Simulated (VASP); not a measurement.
Here is a VASP 6.6.1 calculation.

Contents of INCAR:

```
PREC = Accurate ; ENCUT = 520
EDIFF = 1E-7 ; ISMEAR = 0
SIGMA = 0.05 ; LREAL = False
LASPH = True ; NELM = 80
ALGO = Normal ; ISIF = 2
LWAVE = False ; LCHARG = True
GGA = CA ; LELF = True
LVHAR = True ; NBANDS = 28
```

KPOINTS

```
Automatic mesh
0
Gamma
  4 4 4
```

File POSCAR:

```
KCaCl3
1.0
    5.1777820800      0.0000000000      0.0000000000
    0.0000000000      5.1777820800      0.0000000000
    0.0000000000      0.0000000000      4.9620411600
K Ca Cl
1 1 3
Direct
    0.0000000000      0.0000000000      0.0000000000
    0.5000000000      0.5000000000      0.5000000000
    0.0000000000      0.5000000000      0.5000000000
    0.5000000000      0.0000000000      0.5000000000
    0.5000000000      0.5000000000      0.0000000000
```

Potentials or basis: VASP PAW LDA potentials, release 64 (K_sv, Ca_sv, Cl).

The run is started by

```bash
$ cat potpaw_LDA.64/K_sv/POTCAR potpaw_LDA.64/Ca_sv/POTCAR potpaw_LDA.64/Cl/POTCAR > POTCAR
$ mpirun -np 1 vasp_std > vasp.out
```

Q: Estimate the band gap on the k mesh.

A: 4.67 eV (least direct gap 4.92 eV).

Q: What does it give for the pressure?

A: 2.3 GPa.

Stress tensor (GPa, compression positive):
```
1.07 0.00 0.00
0.00 1.07 0.00
0.00 0.00 4.90
```

Caveat: the cell differs from its parent crystal (strain -0.040 along x and y, -0.080 along z). A k mesh can miss the band edges.

The LDA single point behind this (5 atoms in its input) took 41 s on one MPI rank of Intel Xeon 8481C. The host was shared with other jobs.
